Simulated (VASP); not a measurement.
MgFeCl2:

```xyz
4
Lattice="1.7462 1.0081 5.0808 -1.7462 1.0081 5.0808 0.0000 -2.0163 5.0808" Properties=species:S:1:pos:R:3 pbc="T T T"
Mg    0.0000    0.0000    0.0000
Fe    0.0000    0.0000    7.6212
Cl    0.0000    0.0000   11.2616
Cl    0.0000    0.0000    3.9808
```

```yaml
Program: VASP 6.6.1
Task: relaxation of cell and atoms
Functional: PBE
Potentials_or_basis: VASP PAW PBE potentials, release 64 (Mg, Fe, Cl)
Cutoff: 600 eV
k_mesh: 6 × 6 × 6
Occupations: gaussian, width 0.1 eV
Spin: collinear spin, ferromagnetic start
Starting_moments: "[0.0, 4.0, 0.0, 0.0] μB"
```

At the start: pressure 27.9 GPa; volume 13.42 Å³/atom.

Question: How do energy, volume and symmetry change on relaxing?

Answer: Over 14 steps the energy falls by 466.5 meV/atom and the volume is 17.49 Å³/atom (+30.4 %); space group R-3m (No. 166, to 0.1 Å) before and after; moment 2.15 μB per cell.

The path:
| step | energy change (eV) | largest force (eV/Å) | pressure (GPa) | volume (Å³) |
| --- | --- | --- | --- | --- |
| 1 | 0.0000 | 2.6861 | 27.89 | 53.66 |
| 2 | -1.6258 | 0.4728 | 0.02 | 73.91 |
| 3 | -1.6315 | 0.4425 | -1.13 | 76.63 |
| 4 | -1.6320 | 0.4488 | -0.83 | 75.85 |
| 5 | -1.6659 | 0.4755 | -0.61 | 74.99 |
| 6 | -1.7647 | 0.3883 | 0.17 | 72.41 |
| 7 | -1.8255 | 0.2954 | 2.19 | 67.22 |
| 8 | -1.8368 | 0.0546 | 1.08 | 69.20 |
| 9 | -1.8392 | 0.0251 | 1.31 | 68.67 |
| 10 | -1.8585 | 0.1866 | -0.05 | 70.50 |
| 11 | -1.8590 | 0.1630 | 0.14 | 70.24 |
| 12 | -1.8639 | 0.0692 | -0.11 | 70.48 |
| 13 | -1.8651 | 0.0015 | -0.28 | 70.68 |
| 14 | -1.8660 | 0.0162 | 0.02 | 69.98 |

Final structure:
```cif
data_structure
_symmetry_space_group_name_H-M 'P 1'
_symmetry_Int_Tables_number 1
_cell_length_a 5.4593
_cell_length_b 5.4593
_cell_length_c 5.4593
_cell_angle_alpha 43.510
_cell_angle_beta 43.510
_cell_angle_gamma 43.510
_cell_volume 69.98
loop_
_atom_site_label
_atom_site_type_symbol
_atom_site_fract_x
_atom_site_fract_y
_atom_site_fract_z
_atom_site_occupancy
Mg1 Mg 0.00000 0.00000 0.00000 1
Fe1 Fe 0.50000 0.50000 0.50000 1
Cl1 Cl 0.75892 0.75892 0.75892 1
Cl2 Cl 0.24108 0.24108 0.24108 1
```

Caveat: the volume moved by over 15 % at a fixed basis, so the end points are rough; a cell with one magnetic atom can't hold antiferromagnetic order, which such compounds often take.

Run time: the PBE cell relaxation behind this (4 atoms in its input) took 29 min of wall time on one MPI rank of AMD EPYC 9R45 (Zen 5). Launch command: `mpirun -np 1 vasp_std > vasp.out`. The host was shared with other jobs, which can slow a run.
